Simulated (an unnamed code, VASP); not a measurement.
This is a calculation of Br for the unnamed code.

File input.yaml:

```yaml
crystal:
  lattice:
    - [3.36325, -2.32255, 0.0]
    - [3.36325, 2.32255, 0.0]
    - [0.0, 0.0, 8.7023]
  atoms:
    - { symbol: Br, position: [0.3651, 0.6349, 0.3901] }
    - { symbol: Br, position: [0.1349, 0.8651, 0.8901] }
    - { symbol: Br, position: [0.6349, 0.3651, 0.6099] }
    - { symbol: Br, position: [0.8651, 0.1349, 0.1099] }
hamiltonian:
  xc: revpbe
  pseudopotentials: { kind: paw }
kpoints:
  mp_grid: { grid: [7, 7, 3] }
scf:
  occupations: { method: fermi_dirac, width: 0.05 }
output:
  forces: true
  stress: true
relax:
  f_tol: 0.01
  max_steps: 40
  cell: { stress_tol: 0.05 }
```

Potentials or basis: unnamed-code PAW.

Command:

```sh
$ dft run input.yaml --threads 2 --pin off --max-ram 5632MiB --backend cpu --events-out ev --progress --plain --runs-dir out
```

Q: Set up the same calculation for VASP 6.6.1. Potentials there: VASP PAW PBE potentials, release 64 (Br).

A: As run (the cutoff follows the program's own potentials):

The input INCAR:

```
  ALGO = Normal
  EDIFF = 1E-7
  EDIFFG = -0.01
  ENCUT = 600
  GGA = RE
  IBRION = 2
  ISIF = 3
  ISMEAR = -1
  LASPH = True
  LCHARG = False
  LREAL = False
  LWAVE = False
  NELM = 100
  NSW = 60
  PREC = Accurate
  SIGMA = 0.05
```

Contents of KPOINTS:

```
k-points
0
Gamma
  7 7 3
```

POSCAR

```
Br
1.0
    3.3632500000     -2.3225500000      0.0000000000
    3.3632500000      2.3225500000      0.0000000000
    0.0000000000      0.0000000000      8.7023000000
Br
4
Direct
    0.3651000000      0.6349000000      0.3901000000
    0.1349000000      0.8651000000      0.8901000000
    0.6349000000      0.3651000000      0.6099000000
    0.8651000000      0.1349000000      0.1099000000
```

Potentials or basis: VASP PAW PBE potentials, release 64 (Br).

Run with:

```console
$ cat potpaw_PBE.64/Br/POTCAR > POTCAR
$ mpirun -np 1 vasp_std > vasp.out
```

Both were run:

|  | VASP | unnamed code | unnamed code less VASP |
| --- | --- | --- | --- |
| relaxed volume (Å³/atom) | 53.79 | 54.55 | +0.759 |
| relaxed length of the cell vector where the two differ most in proportion (Å) | 5.593 | 5.710 | +0.1167 |

VASP's potentials were made for PBE, not for revPBE.

Noted on VASP's run: the volume moved by over 15 %. Noted on the unnamed code's run: the volume moved by over 15 %; odd divisions of the mesh miss points on the zone boundary, where band edges often lie, so the gap on the mesh can be too wide; the plane-wave basis is chosen anew once the cell has moved, so the energies of steps on either side of that aren't comparable.

How long it took:

|  | unnamed code | VASP |
| --- | --- | --- |
| wall time | 22 s | not given |
| run on | 2 threads | 1 core |
| processor | Intel Xeon 6975P-C (Granite Rapids) | AMD EPYC 7R13 |
| launch command | `dft run input.yaml --threads 2 --pin off --max-ram 5632MiB --backend cpu --events-out ev --progress --plain --runs-dir out` | `mpirun -np 1 vasp_std > vasp.out` |

Each run was timed once on a shared host, so it is rough. The unnamed code's time covers its whole relaxation, of 19 steps. The unnamed code was a development build.
